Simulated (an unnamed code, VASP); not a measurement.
Two plane-wave programs on Zn2N

```xyz
3
Lattice="3.2390 0.0000 0.0000 -1.6195 2.8051 0.0000 0.0000 0.0000 4.6809" Properties=species:S:1:pos:R:3 pbc="T T T"
Zn    0.0000    0.0000    0.0000
Zn    0.0000    1.8700    2.6646
N     0.0000    0.0000    1.9885
```

Alike in both runs: task relaxation of cell and atoms; functional PBE; k mesh 6 × 6 × 4; occupations gaussian, width 0.1 eV; no spin polarisation.

|  | VASP | unnamed code |
| --- | --- | --- |
| version | VASP 6.6.1 | unnamed code |
| potentials or method | VASP PAW PBE potentials, release 64 (Zn, N), cutoff 600 eV | scalar-relativistic, plane waves, PAW |
| valence electrons in the cell | 29 | 29 |

|  | VASP | unnamed code | unnamed code less VASP |
| --- | --- | --- | --- |
| gap on the k mesh at the Fermi level, each at its own relaxed structure (eV) | none | none | - |
| relaxed volume (Å³/atom) | 14.52 | 14.44 | -0.073 |
| relaxed cell length with the largest relative difference (Å) | 4.038 | 4.026 | -0.0122 |

A gap of «none» marks a metal or a gap that the smearing closes.

The k mesh is coarse, so the values compare programs but aren't converged.

How long it took:

- unnamed code: 40 s of wall time on 1 thread of an Arm Neoverse N1, started by `dft run input.yaml --threads 1 --pin off --max-ram 2048MiB --backend cpu --events-out ev --progress --plain --runs-dir out`.

Each run was timed once on a shared host, so it is rough. The unnamed code's time covers its whole relaxation, of 10 steps. The unnamed code was a development build. These times show the scale of the cost.
